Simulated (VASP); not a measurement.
# TaTe (Pm-3m) in VASP: a series of runs, part 2 of 2

VASP 6.6.1.

## 3. Single point, HSE06

This run uses another cell than the first one, of 20.40 Å³/atom.

Input file POSCAR:

```
TaTe
1.0
    3.4427402627      0.0000000000      0.0000000000
    0.0000000000      3.4427402627      0.0000000000
    0.0000000000      0.0000000000      3.4427402627
Ta Te
1 1
Direct
    0.5000000000      0.5000000000      0.5000000000
    0.0000000000      0.0000000000      0.0000000000
```

Input file INCAR.step1:

```
SYSTEM = TaTe
PREC     = Accurate       ! precision mode
ENCUT    = 520            ! plane-wave cutoff, eV
EDIFF    = 1E-5           ! SCF threshold, eV
ISMEAR   = -1             ! smearing method
SIGMA    = 0.05           ! smearing width, eV
LREAL    = .FALSE.        ! projectors in reciprocal space
LASPH    = .TRUE.         ! aspherical terms in the spheres
NELM     = 60             ! most SCF steps
ALGO     = Normal         ! electronic algorithm
ISIF     = 2              ! what is computed and relaxed
LWAVE    = .TRUE.         ! write WAVECAR
LCHARG   = .FALSE.        ! write CHGCAR
GGA      = PE             ! functional
NBANDS   = 16             ! bands
```

Input file INCAR.step2:

```
SYSTEM = TaTe
PREC     = Accurate       ! precision mode
ENCUT    = 520            ! plane-wave cutoff, eV
EDIFF    = 1E-6           ! SCF threshold, eV
ISMEAR   = -1             ! smearing method
SIGMA    = 0.05           ! smearing width, eV
LREAL    = .FALSE.        ! projectors in reciprocal space
LASPH    = .TRUE.         ! aspherical terms in the spheres
NELM     = 60             ! most SCF steps
ALGO     = Normal         ! electronic algorithm
ISIF     = 2              ! what is computed and relaxed
LWAVE    = .FALSE.        ! write WAVECAR
LCHARG   = .FALSE.        ! write CHGCAR
GGA      = PE             ! functional
LHFCALC  = .TRUE.         ! exact exchange
HFSCREEN = 0.2079         ! screening, 1/A
PRECFOCK = Normal       
ISTART   = 1            
NBANDS   = 16             ! bands
```

Input file KPOINTS:

```
regular mesh
0
G
  4 4 4
  0 0 0
```

Potentials or basis: VASP PAW PBE potentials, release 64 (Ta_pv, Te).

Launch:

```
$ cat potpaw_PBE.64/Ta_pv/POTCAR potpaw_PBE.64/Te/POTCAR > POTCAR
$ cp INCAR.step1 INCAR
$ mpirun -np 1 vasp_std > vasp.out
$ cp INCAR.step2 INCAR
$ mpirun -np 1 vasp_std > vasp.out
```

OUTCAR:

```text
SYSTEM = TaTe
   PREC = Accurate
   ENCUT = 520
   EDIFF = 1E-6
   ISMEAR = -1
   LREAL = .FALSE.
   LASPH = .TRUE.
   NELM = 60
   ISIF = 2
   GGA = PE
   LHFCALC = .TRUE.
   HFSCREEN = 0.2079
   PRECFOCK = Normal
   ISTART = 1

 ion  position               nearest neighbor table
   1  0.500  0.500  0.500-   2 2.98   2 2.98   2 2.98   2 2.98   2 2.98   2 2.98   2 2.98   2 2.98

   2  0.000  0.000  0.000-   1 2.98   1 2.98   1 2.98   1 2.98   1 2.98   1 2.98   1 2.98   1 2.98

  LATTYP: Found a simple cubic cell.
[... 373 lines left out ...]

  FORCE on cell =-STRESS in cart. coord.  units (eV):
  Direction    XX          YY          ZZ          XY          YZ          ZX
  --------------------------------------------------------------------------------------
  -------------------------------------------------------------------------------------
  Total       -1.9569827     -1.9569827     -1.9569827     -0.0000000     -0.0000000      0.0000000
  in kB      -76.8395453    -76.8395453    -76.8395453     -0.0000000     -0.0000000      0.0000000
  external PRESSURE =     -76.8395453 kB  Pullay stress =       0.0000000 kB

 VOLUME and BASIS-vectors are now :
 -----------------------------------------------------------------------------
  energy-cutoff  :      520.00
  volume of cell :       40.80
      direct lattice vectors                 reciprocal lattice vectors
     3.442740263  0.000000000  0.000000000     0.290466292  0.000000000  0.000000000
     0.000000000  3.442740263  0.000000000     0.000000000  0.290466292  0.000000000
     0.000000000  0.000000000  3.442740263     0.000000000  0.000000000  0.290466292

 POSITION                                       TOTAL-FORCE (eV/Angst)
 -----------------------------------------------------------------------------------
      1.72137      1.72137      1.72137         0.000000      0.000000      0.000000
      0.00000      0.00000      0.00000         0.000000      0.000000      0.000000
 -----------------------------------------------------------------------------------
    total drift:                               -0.000000     -0.000000     -0.000000

  FREE ENERGIE OF THE ION-ELECTRON SYSTEM (eV)
  ---------------------------------------------------
  free  energy   TOTEN  =       -17.2947870042 eV

  energy  without entropy=      -17.2870844803  energy(sigma->0) =      -17.29093574
```

OUTCAR.step1:

```text
SYSTEM = TaTe
   PREC = Accurate
   ENCUT = 520
   EDIFF = 1E-5
   ISMEAR = -1
   LREAL = .FALSE.
[... 396 lines left out ...]
      1.72137      1.72137      1.72137         0.000000      0.000000      0.000000
      0.00000      0.00000      0.00000         0.000000      0.000000      0.000000
 -----------------------------------------------------------------------------------
    total drift:                                0.000000      0.000000      0.000000

  FREE ENERGIE OF THE ION-ELECTRON SYSTEM (eV)
  ---------------------------------------------------
  free  energy   TOTEN  =       -14.6344045316 eV

  energy  without entropy=      -14.6182455733  energy(sigma->0) =      -14.62632505
```

OSZICAR.step1:

```text
N       E                     dE             d eps       ncg     rms          rms(c)
DAV:   1     0.986059780410E+02    0.98606E+02   -0.83067E+03   320   0.955E+02
DAV:   2    -0.124351222190E+02   -0.11104E+03   -0.10647E+03   440   0.260E+02
DAV:   3    -0.151332975995E+02   -0.26982E+01   -0.26838E+01   368   0.366E+01
DAV:   4    -0.151523029335E+02   -0.19005E-01   -0.19002E-01   416   0.355E+00
DAV:   5    -0.151526174976E+02   -0.31456E-03   -0.31456E-03   352   0.432E-01    0.125E+01
DAV:   6    -0.146947594823E+02    0.45786E+00   -0.73458E-01   336   0.715E+00    0.631E+00
DAV:   7    -0.146434112371E+02    0.51348E-01   -0.79177E-02   320   0.190E+00    0.251E+00
DAV:   8    -0.146345200678E+02    0.88912E-02   -0.23962E-02   384   0.962E-01    0.335E-01
DAV:   9    -0.146344355991E+02    0.84469E-04   -0.43334E-04   376   0.147E-01    0.228E-01
DAV:  10    -0.146344027787E+02    0.32820E-04   -0.24044E-04   360   0.133E-01    0.274E-02
DAV:  11    -0.146344045316E+02   -0.17529E-05   -0.84041E-06   288   0.270E-02
   1 F= -.14634405E+02 E0= -.14626325E+02  d E =-.161590E-01
```

It took 3.8 min on 1 thread of AMD EPYC 9R45 (Zen 5), shared host; peak memory 0.24 GiB.

Results:

```
Free energy            : -17.2948 eV
Pressure               : -7.7 GPa
Band gap on the k mesh : zero (an odd number of electrons rules out a gap without spin polarisation)
```

Levels at points of the mesh, in eV from the Fermi level:
```tsv
k point	band 5	band 6	band 7	band 8	band 9	band 10	band 11	band 12
(0.00, 0.00, 0.00)	-3.73	-3.73	-2.24	-2.24	-2.24	1.38	1.38	1.38
(0.50, 0.00, 0.00)	-10.02	-3.77	-3.77	-2.88	1.63	2.53	4.44	4.82
(0.50, 0.50, 0.00)	-7.06	-7.06	-4.35	-0.54	-0.54	-0.06	1.36	2.97
(0.50, 0.50, 0.50)	-7.82	-7.82	-7.82	1.08	1.08	1.08	3.08	3.08
```

Caveat: the k points lie up to 0.46 Å⁻¹ apart, too coarse for converged energies and pressures of a metal; the PAW data sets were made with another functional, which shifts forces and pressure a little; spin-orbit coupling is left out, which moves the levels of the heavy elements; an odd number of electrons without spin polarisation forces a metal; a magnetic or distorted state may lie lower.

## 4. Single point, HSE06

This run uses another cell than the first one, of 20.80 Å³/atom.

Input file POSCAR:

```
TaTe
1.0
    3.4650963454      0.0000000000      0.0000000000
    0.0000000000      3.4650963454      0.0000000000
    0.0000000000      0.0000000000      3.4650963454
Ta Te
1 1
Direct
    0.5000000000      0.5000000000      0.5000000000
    0.0000000000      0.0000000000      0.0000000000
```

Input file INCAR.step1:

```
PREC     = Accurate       # precision mode
ENCUT    = 520            # plane-wave cutoff, eV
EDIFF    = 1E-5           # SCF threshold, eV
ISMEAR   = -1             # smearing method
SIGMA    = 0.05           # smearing width, eV
LREAL    = False          # projectors in reciprocal space
LASPH    = True           # aspherical terms in the spheres
NELM     = 100            # most SCF steps
ALGO     = Normal         # electronic algorithm
ISIF     = 2              # what is computed and relaxed
LWAVE    = True           # write WAVECAR
NBANDS   = 16             # bands
GGA      = PE             # functional
```

Input file INCAR.step2:

```
PREC     = Accurate       # precision mode
ENCUT    = 520            # plane-wave cutoff, eV
EDIFF    = 1E-6           # SCF threshold, eV
ISMEAR   = -1             # smearing method
SIGMA    = 0.05           # smearing width, eV
LREAL    = False          # projectors in reciprocal space
LASPH    = True           # aspherical terms in the spheres
NELM     = 100            # most SCF steps
ALGO     = Normal         # electronic algorithm
ISIF     = 2              # what is computed and relaxed
LWAVE    = False          # write WAVECAR
LCHARG   = True           # write CHGCAR
GGA      = PE             # functional
LHFCALC  = True           # exact exchange
HFSCREEN = 0.2079         # screening, 1/A
PRECFOCK = Normal       
LELF     = True           # ELF
LVHAR    = True         
NBANDS   = 16             # bands
ISTART   = 1
```

Input file KPOINTS:

```
regular mesh
0
Gamma
  4 4 4
```

Potentials or basis: VASP PAW PBE potentials, release 64 (Ta_pv, Te).

Launch:

```
$ cat potpaw_PBE.64/Ta_pv/POTCAR potpaw_PBE.64/Te/POTCAR > POTCAR
$ cp INCAR.step1 INCAR
$ mpirun -np 1 vasp_std > vasp.out
$ cp INCAR.step2 INCAR
$ mpirun -np 1 vasp_std > vasp.out
```

OUTCAR:

```text
PREC = Accurate
   ENCUT = 520
   EDIFF = 1E-6
   ISMEAR = -1
   LREAL = False
   LASPH = True
   NELM = 100
   ISIF = 2
   GGA = PE
   LHFCALC = True
   HFSCREEN = 0.2079
   PRECFOCK = Normal
   ISTART = 1

 ion  position               nearest neighbor table
   1  0.500  0.500  0.500-   2 3.00   2 3.00   2 3.00   2 3.00   2 3.00   2 3.00   2 3.00   2 3.00

   2  0.000  0.000  0.000-   1 3.00   1 3.00   1 3.00   1 3.00   1 3.00   1 3.00   1 3.00   1 3.00

  LATTYP: Found a simple cubic cell.
 ALAT       =     3.4650963454

  Lattice vectors:

 A1 = (   3.4650963454,   0.0000000000,   0.0000000000)
 A2 = (   0.0000000000,   3.4650963454,   0.0000000000)
 A3 = (   0.0000000000,   0.0000000000,   3.4650963454)

Analysis of symmetry for initial positions (statically):
=====================================================================
 Subroutine PRICEL returns:
 Original cell was already a primitive cell.

 Routine SETGRP: Setting up the symmetry group for a
[... 157 lines left out ...]
  free energy    TOTEN  =       -17.25069642 eV

  energy without entropy =      -17.24504180  energy(sigma->0) =      -17.24786911

 E-fermi :   9.5376     XC(G=0):  -9.6146

 val. band max:        9.4524349975   @ k =   0.5000   0.5000   0.0000
 cond. band min:       9.7189453292   @ k =   0.5000   0.5000   0.2500
 fundamental gap:      0.2665103317
 Fermi energy:         9.5376040586

 k-point     1 :       0.0000    0.0000    0.0000
  band No.  band energies     occupation
      1     -28.5783      2.00000
      2     -28.5783      2.00000
      3     -28.5783      2.00000
      4      -6.9985      2.00000
      5       5.9183      2.00000
      6       5.9183      2.00000
[... 167 lines left out ...]
      3     -28.7053      2.00000
      4      -2.3670      2.00000
      5       1.8854      2.00000
      6       1.8854      2.00000
[... 8 lines left out ...]
     15      15.1523      0.00000
     16      15.1523      0.00000

------------------------ aborting loop because EDIFF is reached ----------------------------------------

  FORCE on cell =-STRESS in cart. coord.  units (eV):
  Direction    XX          YY          ZZ          XY          YZ          ZX
  --------------------------------------------------------------------------------------
  -------------------------------------------------------------------------------------
  Total       -2.5979485     -2.5979485     -2.5979485     -0.0000000      0.0000000     -0.0000000
  in kB     -100.0449502   -100.0449502   -100.0449502     -0.0000000      0.0000000     -0.0000000
  external PRESSURE =    -100.0449502 kB  Pullay stress =       0.0000000 kB

 VOLUME and BASIS-vectors are now :
 -----------------------------------------------------------------------------
  energy-cutoff  :      520.00
  volume of cell :       41.61
      direct lattice vectors                 reciprocal lattice vectors
     3.465096345  0.000000000  0.000000000     0.288592264  0.000000000  0.000000000
     0.000000000  3.465096345  0.000000000     0.000000000  0.288592264  0.000000000
     0.000000000  0.000000000  3.465096345     0.000000000  0.000000000  0.288592264

 POSITION                                       TOTAL-FORCE (eV/Angst)
 -----------------------------------------------------------------------------------
      1.73255      1.73255      1.73255         0.000000      0.000000      0.000000
      0.00000      0.00000      0.00000         0.000000      0.000000      0.000000
 -----------------------------------------------------------------------------------
    total drift:                               -0.000001     -0.000001     -0.000001

  FREE ENERGIE OF THE ION-ELECTRON SYSTEM (eV)
  ---------------------------------------------------
  free  energy   TOTEN  =       -17.2506964160 eV

  energy  without entropy=      -17.2450417997  energy(sigma->0) =      -17.24786911
```

OUTCAR.step1:

```text
PREC = Accurate
   ENCUT = 520
   EDIFF = 1E-5
   ISMEAR = -1
   LREAL = False
[... 396 lines left out ...]
      1.73255      1.73255      1.73255         0.000000      0.000000      0.000000
      0.00000      0.00000      0.00000         0.000000      0.000000      0.000000
 -----------------------------------------------------------------------------------
    total drift:                                0.000000      0.000000      0.000000

  FREE ENERGIE OF THE ION-ELECTRON SYSTEM (eV)
  ---------------------------------------------------
  free  energy   TOTEN  =       -14.6118698834 eV

  energy  without entropy=      -14.5963994565  energy(sigma->0) =      -14.60413467
```

OSZICAR.step1:

```text
N       E                     dE             d eps       ncg     rms          rms(c)
DAV:   1     0.972184468053E+02    0.97218E+02   -0.82756E+03   320   0.944E+02
DAV:   2    -0.128013549701E+02   -0.11002E+03   -0.10586E+03   432   0.253E+02
DAV:   3    -0.151394500969E+02   -0.23381E+01   -0.23205E+01   352   0.340E+01
DAV:   4    -0.151555974771E+02   -0.16147E-01   -0.16146E-01   384   0.332E+00
DAV:   5    -0.151558540709E+02   -0.25659E-03   -0.25658E-03   384   0.404E-01    0.120E+01
DAV:   6    -0.146716078800E+02    0.48425E+00   -0.77319E-01   336   0.730E+00    0.604E+00
DAV:   7    -0.146212366618E+02    0.50371E-01   -0.80070E-02   336   0.188E+00    0.245E+00
DAV:   8    -0.146119548563E+02    0.92818E-02   -0.25894E-02   376   0.101E+00    0.342E-01
DAV:   9    -0.146118938261E+02    0.61030E-04   -0.41690E-04   392   0.148E-01    0.231E-01
DAV:  10    -0.146118690340E+02    0.24792E-04   -0.24162E-04   344   0.135E-01    0.243E-02
DAV:  11    -0.146118698834E+02   -0.84942E-06   -0.90514E-06   296   0.278E-02
   1 F= -.14611870E+02 E0= -.14604135E+02  d E =-.154704E-01
```

Run time: 4 min. Hardware: 1 thread of AMD EPYC 9R45 (Zen 5), shared host; peak memory 0.24 GiB.

Results:

```
Free energy            : -17.2507 eV
Pressure               : -10.0 GPa
Band gap on the k mesh : zero (an odd number of electrons rules out a gap without spin polarisation)
```

Caveat: the k points lie up to 0.45 Å⁻¹ apart, too coarse for converged energies and pressures of a metal; the PAW data sets were made with another functional, which shifts forces and pressure a little; spin-orbit coupling is left out, which moves the levels of the heavy elements; an odd number of electrons without spin polarisation forces a metal; a magnetic or distorted state may lie lower.

## 5. The runs side by side

```csv
cell,gap on the mesh (eV),pressure (GPa)
"a = 3.420 Å, 2 atoms",none,-5.1
"a = 3.443 Å, 2 atoms",none,-7.7
"a = 3.465 Å, 2 atoms",none,-10.0
```

Alike in all rows: task single point; level HSE06; potentials or basis VASP PAW PBE potentials, release 64 (Ta_pv, Te); no spin polarisation; k mesh 4 × 4 × 4; cutoff (eV) 520; smearing fermi-dirac 0.05 eV.

Caveats: all runs use coarse meshes; the PAW data sets were made with another functional, which shifts forces and pressure a little; spin-orbit coupling is left out, which moves the levels of the heavy elements; an odd number of electrons without spin polarisation forces a metal; a magnetic or distorted state may lie lower.

Total energies depend on the potentials used, so only differences within one code and one set of settings carry meaning.

The gap in the log of VASP goes by the Fermi energy; the results here count the filled bands.